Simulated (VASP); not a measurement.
# InSb (P1) in VASP: single point with PBE

Aim: the single point of InSb with PBE.

All numbers are computed with VASP 6.6.1; they aren't measurements. Logs are shortened: lines on timing, memory, paths and dates and some standing lists are left out, and cuts for length are marked.

## (1) The cell of the first run

The typed cell holds 16 atoms: a = 8.605 Å, b = 8.605 Å, c = 8.605 Å, α = 60.00°, β = 60.00°, γ = 60.00°.

## (2) Single point, PBE

Input file INCAR:

```
SYSTEM = InSb
  PREC = Accurate
  ENCUT = 520
  EDIFF = 1E-7
  ISMEAR = -1
  SIGMA = 0.02
  LREAL = Auto
  LASPH = .TRUE.
  NELM = 60
  ALGO = Normal
  ISIF = 2
  LWAVE = .FALSE.
  LCHARG = .FALSE.
  GGA = PE
  NBANDS = 86
```

Input file KPOINTS:

```
regular mesh
0
G
  2 2 2
  0 0 0
```

Input file POSCAR:

```
InSb
1.0
    0.0000000000      6.0844212426      6.0844212426
    6.0844212426      0.0000000000      6.0844212426
    6.0844212426      6.0844212426      0.0000000000
In Sb
8 8
Direct
    0.0116607640      0.0003435002     -0.0129489719
   -0.0041138670      0.0162805131      0.4918205661
   -0.0121776578      0.4916852205      0.0123829362
   -0.0042898904      0.5005196679      0.5025505924
    0.5038918046      0.0020296096      0.0049942301
    0.4879317821      0.0147191485      0.5014058656
    0.5184198914      0.4860317657     -0.0096651756
    0.5023840195      0.4840632958      0.4989212415
    0.2335416868      0.2727426215      0.2604908399
    0.2315517687      0.2508952683      0.7653109991
    0.2604276458      0.7372148182      0.2471691949
    0.2730532509      0.7479648135      0.7553844181
    0.7471259498      0.2605883020      0.2375660630
    0.7527183470      0.2405986439      0.7376810909
    0.7482804557      0.7428255408      0.2546096725
    0.7498053337      0.7512506642      0.7517253191
```

Potentials or basis: VASP PAW PBE potentials, release 64 (In_d, Sb).

On the command line:

```bash
> cat potpaw_PBE.64/In_d/POTCAR potpaw_PBE.64/Sb/POTCAR > POTCAR
> mpirun -np 1 vasp_std > vasp.out
```

OUTCAR:

```text
SYSTEM = InSb
   PREC = Accurate
   ENCUT = 520
   EDIFF = 1E-7
   ISMEAR = -1
   LREAL = Auto
   LASPH = .TRUE.
   NELM = 60
   ISIF = 2
   GGA = PE

 ion  position               nearest neighbor table
   1  0.012  0.000  0.987-  10 2.87  12 2.95  14 3.10  11 3.10  13 3.11  15 3.17
   2  0.996  0.016  0.492-  14 2.86   9 3.01  13 3.06  16 3.11  11 3.19  12 3.29
   3  0.988  0.492  0.012-  13 2.87  10 2.97  15 3.00   9 3.01  16 3.04  12 3.30
   4  0.996  0.501  0.503-   9 2.86  15 3.01  10 3.04  16 3.04  11 3.05  14 3.06
   5  0.504  0.002  0.005-  14 2.97  15 3.01  16 3.07  11 3.10  10 3.12   9 3.20
   6  0.488  0.015  0.501-  12 2.94   9 3.02  10 3.05  13 3.08  16 3.12  15 3.16
[... 8 lines left out ...]
  15  0.748  0.743  0.255-   3 3.00   5 3.01   4 3.01   8 3.07   6 3.16   1 3.17
  16  0.750  0.751  0.752-   7 3.03   3 3.04   4 3.04   5 3.07   2 3.11   6 3.12

  LATTYP: Found a face centered cubic cell.
 ALAT       =    12.1688424852

  Lattice vectors:

 A1 = (   0.0000000000,   6.0844212426,   6.0844212426)
 A2 = (   6.0844212426,   0.0000000000,   6.0844212426)
 A3 = (   6.0844212426,   6.0844212426,   0.0000000000)

Analysis of symmetry for initial positions (statically):
=====================================================================
 Subroutine PRICEL returns:
 Original cell was already a primitive cell.

 Routine SETGRP: Setting up the symmetry group for a
 face centered cubic supercell.

 Subroutine GETGRP returns: Found  1 space group operations
 (whereof  1 operations were pure point group operations)
 out of a pool of 48 trial point group operations.

The static configuration has the point symmetry C_1 .

Analysis of symmetry for dynamics (positions and initial velocities):
=====================================================================
 Subroutine PRICEL returns:
 Original cell was already a primitive cell.

 Routine SETGRP: Setting up the symmetry group for a
 face centered cubic supercell.

 Subroutine GETGRP returns: Found  1 space group operations
 (whereof  1 operations were pure point group operations)
 out of a pool of 48 trial point group operations.

The dynamic configuration has the point symmetry C_1 .

 Subroutine INISYM returns: Found  1 space group operations
 (whereof  1 operations are pure point group operations),
 and found     1 'primitive' translations

----------------------------------------------------------------------------------------

                                     Primitive cell

  volume of cell :     450.4928

  direct lattice vectors                    reciprocal lattice vectors
     0.000000000  6.084421243  6.084421243    -0.082177085  0.082177085  0.082177085
     6.084421243  0.000000000  6.084421243     0.082177085 -0.082177085  0.082177085
     6.084421243  6.084421243  0.000000000     0.082177085  0.082177085 -0.082177085

  length of vectors
     8.604671040  8.604671040  8.604671040     0.142334886  0.142334886  0.142334886

  position of ions in fractional coordinates (direct lattice)
     0.011660764  0.000343500  0.987051028
     0.995886133  0.016280513  0.491820566
     0.987822342  0.491685221  0.012382936
     0.995710110  0.500519668  0.502550592
     0.503891805  0.002029610  0.004994230
     0.487931782  0.014719148  0.501405866
[... 8 lines left out ...]
     0.748280456  0.742825541  0.254609673
     0.749805334  0.751250664  0.751725319

  ion indices of the primitive-cell ions
   primitive index   ion index
                 1           1
                 2           2
                 3           3
                 4           4
                 5           5
                 6           6
[... 8 lines left out ...]
                15          15
                16          16

----------------------------------------------------------------------------------------

 KPOINTS: regular mesh

Automatic generation of k-mesh.
 Grid dimensions read from file:
 generate k-points for:    2    2    2

 Generating k-lattice:

  Cartesian coordinates                     Fractional coordinates (reciprocal lattice)
    -0.041088542  0.041088542  0.041088542     0.500000000  0.000000000  0.000000000
     0.041088542 -0.041088542  0.041088542     0.000000000  0.500000000  0.000000000
     0.041088542  0.041088542 -0.041088542     0.000000000  0.000000000  0.500000000

  Length of vectors
     0.071167443  0.071167443  0.071167443

  Shift w.r.t. Gamma in fractional coordinates (k-lattice)
     0.000000000  0.000000000  0.000000000

 Subroutine IBZKPT returns following result:
 ===========================================

 Found      8 irreducible k-points:

 Following reciprocal coordinates:
            Coordinates               Weight
  0.000000  0.000000  0.000000      1.000000
  0.500000  0.000000  0.000000      1.000000
  0.000000  0.500000  0.000000      1.000000
  0.000000  0.000000  0.500000      1.000000
  0.500000  0.500000  0.500000      1.000000
  0.500000  0.500000  0.000000      1.000000
  0.000000  0.500000  0.500000      1.000000
  0.500000  0.000000  0.500000      1.000000
   k-points           NKPTS =      8   k-points in BZ     NKDIM =      8   number of bands    NBANDS=     86
   number of dos      NEDOS =    301   number of ions     NIONS =     16
   total plane-waves  NPLWV = 262144
   dimension x,y,z NGX =    64 NGY =   64 NGZ =   64
   dimension x,y,z NGXF=   128 NGYF=  128 NGZF=  128
   ions per type =               8   8
   NGX,Y,Z   is equivalent  to a cutoff of  12.37, 12.37, 12.37 a.u.
   NGXF,Y,Z  is equivalent  to a cutoff of  24.73, 24.73, 24.73 a.u.
 SYSTEM =  InSb
   PREC   = accura    normal or accurate (medium, high low for compatibility)
   ISTART =      0    job   : 0-new  1-cont  2-samecut
   ICHARG =      2    charge: 1-file 2-atom 10-const
   ISPIN  =      1    spin polarized calculation?
   LNONCOLLINEAR =      F non collinear calculations
   LSORBIT =      F    spin-orbit coupling
   LASPH  =      T    aspherical Exc in radial PAW
   ENCUT  =  520.0 eV  38.22 Ry    6.18 a.u.  16.00 16.00 16.00*2*pi/ulx,y,z
   NELM   =     60;   NELMIN=  2; NELMDL= -5     # of ELM steps
   EDIFF  = 0.1E-06   stopping-criterion for ELM
   LREAL  =      T    real-space projection
   EDIFFG = 0.1E-05   stopping-criterion for IOM
   NSW    =      0    number of steps for IOM
   IBRION =     -1    ionic relax: 0-MD 1-quasi-New 2-CG
   NFREE  =      0    steps in history (QN), initial steepest desc. (CG)
   ISIF   =      2    stress and relaxation
   ISYM   =      2    0-nonsym 1-usesym 2-fastsym
   POTIM  = 0.5000    time-step for ionic-motion
   TEBEG  =    0.0;   TEEND  =   0.0 temperature during run
   PSTRESS=    0.0 pullay stress
   NELECT =     144.0000    total number of electrons
   NUPDOWN=      -1.0000    fix difference up-down
   EMIN   =  10.00;   EMAX   =-10.00  energy-range for DOS
   EFERMI =   0.00;   METHOD = LEGACY
   ISMEAR =    -1;   SIGMA  =   0.02  broadening in eV -4-tet -1-fermi 0-gaus
   EFERMI_NEDOS =   21; number of points for ismear=-14 and -15
   IALGO  =     38    algorithm
   IMIX   =      4    mixing-type and parameters
     AMIX     =   0.40;   BMIX     =  1.00
     AMIX_MAG =   1.60;   BMIX_MAG =  1.00
  volume/ion in A,a.u.               =      28.16       190.00
  Fermi-wavevector in a.u.,A,eV,Ry     =   1.119351  2.115267 17.047382  1.252947
  Thomas-Fermi vector in A             =   2.255990
   LORBIT       =      0    0 simple, 1 ext, 2 COOP (PROOUT), +10 PAW based schemes
   GGA     = PE    functional components
   LHFCALC =     F    Hartree Fock is set to
   AEXX    =    0.0000 exact exchange contribution
   IVDW    =     0    specifies the selected vdW correction
   LEPSILON=     F    determine dielectric tensor
   LRPA    =     F    only Hartree local field effects (RPA)
 non-spin polarized calculation
  energy-cutoff  :      520.00
  volume of cell :      450.49
 maximum number of plane-waves:     12150
 NGX is ok and might be reduce to    64
   NGX = 31   NGY = 31   NGZ = 31

 number of electron     144.0000008 magnetization

 Free energy of the ion-electron system (eV)
  ---------------------------------------------------
  ext. energy  EPLUGINS =         0.00000000
  ---------------------------------------------------
  free energy    TOTEN  =       -50.66177769 eV

  energy without entropy =      -50.62967884  energy(sigma->0) =      -50.64572827

 E-fermi :   6.9706     XC(G=0):  -9.8351

 val. band max:        6.9704211861   @ k =   0.5000   0.0000   0.0000
 cond. band min:       6.9868639918   @ k =   0.5000   0.5000   0.0000
 fundamental gap:      0.0164428057
 Fermi energy:         6.9705681879

 k-point     1 :       0.0000    0.0000    0.0000
  band No.  band energies     occupation
      1      -7.5837      2.00000
      2      -7.5658      2.00000
      3      -7.5412      2.00000
      4      -7.4868      2.00000
      5      -7.4756      2.00000
      6      -7.4530      2.00000
[... 76 lines left out ...]
     83       9.4301      0.00000
     84       9.4579      0.00000

 k-point     2 :       0.5000    0.0000    0.0000
  band No.  band energies     occupation
      1      -7.5446      2.00000
      2      -7.5223      2.00000
      3      -7.5152      2.00000
      4      -7.5086      2.00000
      5      -7.4980      2.00000
      6      -7.4588      2.00000
[... 76 lines left out ...]
     83      10.8677      0.00000
     84      10.9360      0.00000

 k-point     3 :       0.0000    0.5000    0.0000
  band No.  band energies     occupation
      1      -7.5521      2.00000
      2      -7.5355      2.00000
      3      -7.5032      2.00000
      4      -7.4971      2.00000
      5      -7.4752      2.00000
      6      -7.4647      2.00000
[... 76 lines left out ...]
     83      10.9066      0.00000
     84      11.0120      0.00000

 k-point     4 :       0.0000    0.0000    0.5000
  band No.  band energies     occupation
      1      -7.5503      2.00000
      2      -7.5247      2.00000
      3      -7.5057      2.00000
      4      -7.4983      2.00000
      5      -7.4887      2.00000
      6      -7.4767      2.00000
[... 76 lines left out ...]
     83      10.8521      0.00000
     84      10.8664      0.00000

 k-point     5 :       0.5000    0.5000    0.5000
  band No.  band energies     occupation
      1      -7.5455      2.00000
      2      -7.5315      2.00000
      3      -7.5136      2.00000
      4      -7.4908      2.00000
      5      -7.4865      2.00000
      6      -7.4808      2.00000
[... 76 lines left out ...]
     83      10.8254      0.00000
     84      10.8467      0.00000

 k-point     6 :       0.5000    0.5000    0.0000
  band No.  band energies     occupation
      1      -7.5491      2.00000
      2      -7.5152      2.00000
      3      -7.5113      2.00000
      4      -7.4920      2.00000
      5      -7.4781      2.00000
      6      -7.4555      2.00000
[... 76 lines left out ...]
     83      10.3526      0.00000
     84      10.3547      0.00000

 k-point     7 :       0.0000    0.5000    0.5000
  band No.  band energies     occupation
      1      -7.5547      2.00000
      2      -7.5176      2.00000
      3      -7.4964      2.00000
      4      -7.4797      2.00000
      5      -7.4755      2.00000
      6      -7.4659      2.00000
[... 76 lines left out ...]
     83      10.3375      0.00000
     84      10.3616      0.00000

 k-point     8 :       0.5000    0.0000    0.5000
  band No.  band energies     occupation
      1      -7.5361      2.00000
      2      -7.5306      2.00000
      3      -7.5125      2.00000
      4      -7.4832      2.00000
      5      -7.4765      2.00000
      6      -7.4620      2.00000
[... 76 lines left out ...]
     83      10.3315      0.00000
     84      10.3523      0.00000
 [bands above 84 left out]

------------------------ aborting loop because EDIFF is reached ----------------------------------------

  FORCE on cell =-STRESS in cart. coord.  units (eV):
  Direction    XX          YY          ZZ          XY          YZ          ZX
  --------------------------------------------------------------------------------------
  -------------------------------------------------------------------------------------
  Total       11.0792626      8.4994767     11.3949325     -0.2640701      0.1869369     -0.0610380
  in kB       39.4033931     30.2283854     40.5260731     -0.9391651      0.6648411     -0.2170817
  external PRESSURE =      36.7192839 kB  Pullay stress =       0.0000000 kB

 VOLUME and BASIS-vectors are now :
 -----------------------------------------------------------------------------
  energy-cutoff  :      520.00
  volume of cell :      450.49
      direct lattice vectors                 reciprocal lattice vectors
     0.000000000  6.084421243  6.084421243    -0.082177085  0.082177085  0.082177085
     6.084421243  0.000000000  6.084421243     0.082177085 -0.082177085  0.082177085
     6.084421243  6.084421243  0.000000000     0.082177085  0.082177085 -0.082177085

 POSITION                                       TOTAL-FORCE (eV/Angst)
 -----------------------------------------------------------------------------------
      6.00772      6.07658      0.07304         0.087879      0.050184     -0.529075
      3.09150      9.05183      6.15845        -0.520564      0.084392     -0.081536
      3.06696      6.08567      9.00195         0.211705     -0.007395      0.491231
      6.10310      9.11605      9.10369         0.452072     -0.013948     -0.036364
      0.04274      3.09628      3.07824        -0.092547     -0.081048     -0.292615
      3.14032      6.01955      3.05834         0.009878      0.217575      0.225533
[... 8 lines left out ...]
      6.06882      6.10201      9.07252        -0.154750      0.035814      0.038053
      9.14474      9.13595      9.13306        -0.098101     -0.152951      0.199017
 -----------------------------------------------------------------------------------
    total drift:                                0.054710      0.013797     -0.046206

  FREE ENERGIE OF THE ION-ELECTRON SYSTEM (eV)
  ---------------------------------------------------
  free  energy   TOTEN  =       -50.6617776938 eV

  energy  without entropy=      -50.6296788374  energy(sigma->0) =      -50.64572827
```

It took 15 min on 1 thread of Intel Xeon Platinum 8375C at 2.90GHz (Ice Lake), shared host; peak memory 0.67 GiB.

What came out:

```yaml
Free_energy: -50.6618 eV
Pressure: 3.7 GPa
Largest_force: 0.615 eV/Å
Band_gap_on_the_k_mesh: zero (bands 72 and 73 overlap by 0.38 eV)
```

Forces on the atoms (eV/Å):
```
In   0.088  0.050 -0.529
In  -0.521  0.084 -0.082
In   0.212 -0.007  0.491
In   0.452 -0.014 -0.036
In  -0.093 -0.081 -0.293
In   0.010  0.218  0.226
In   0.171 -0.078  0.019
In   0.284 -0.084  0.065
Sb   0.010 -0.053 -0.074
Sb   0.008 -0.018  0.175
Sb  -0.111  0.197  0.210
Sb  -0.049  0.242  0.105
Sb  -0.276 -0.177 -0.520
Sb   0.068 -0.160  0.006
Sb  -0.155  0.036  0.038
Sb  -0.098 -0.153  0.199
```

Caveat: the k points lie up to 0.45 Å⁻¹ apart; the atoms stand as in a frame of molecular dynamics; semilocal functionals underestimate gaps, so a narrow gap can read as zero; spin-orbit coupling is left out, which moves the levels of the heavy elements.
